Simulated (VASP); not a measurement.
A run of VASP 6.6.1 is set up as follows.

Contents of INCAR:

```
PREC = Accurate ; ENCUT = 600
EDIFF = 1E-6 ; ISMEAR = -1
SIGMA = 0.27211386245988 ; LREAL = False
LASPH = True ; NELM = 200
ALGO = Normal ; ISIF = 2
LWAVE = False ; LCHARG = True
LNONCOLLINEAR = True ; MAGMOM = 0 0 2 0.518 0 1.932
LORBIT = 11 ; LMAXMIX = 4
GGA = PE ; LVHAR = True
NBANDS = 28 ; GGA_COMPAT = False
```

File KPOINTS:

```
regular mesh
0
Gamma
  2 2 2
```

File POSCAR:

```
Fe
1.0
    2.8660000000      0.0000000000      0.0000000000
    0.0000000000      2.8660000000      0.0000000000
    0.0000000000      0.0000000000      2.8660000000
Fe
2
Direct
    0.0069783671      0.0000000000      0.0000000000
    0.5200000000      0.5000000000      0.5000000000
```

Potentials or basis: VASP PAW PBE potentials, release 64 (Fe).

Command:

```bash
$ cat potpaw_PBE.64/Fe/POTCAR > POTCAR
$ mpirun -np 1 vasp_ncl > vasp.out
```

Question: Predict the band gap on the k mesh.

Answer: Zero (bands 16 and 17 overlap by 0.43 eV).

Question: Predict the pressure.

Answer: 8.7 GPa.

Forces in eV/Å, atoms in the order of the input:
```
Fe   0.084  0.000  0.000
Fe  -0.084  0.000  0.000
```

Caveat: the k points lie up to 1.10 Å⁻¹ apart, too coarse for converged energies, forces and pressures; so wide a smearing shifts energies and pressures.

Time and hardware: the PBE single point behind this (2 atoms in its input) needed 28 s (wall time) on one MPI rank of Intel Xeon (Emerald Rapids). The host was shared, so the time is rough.
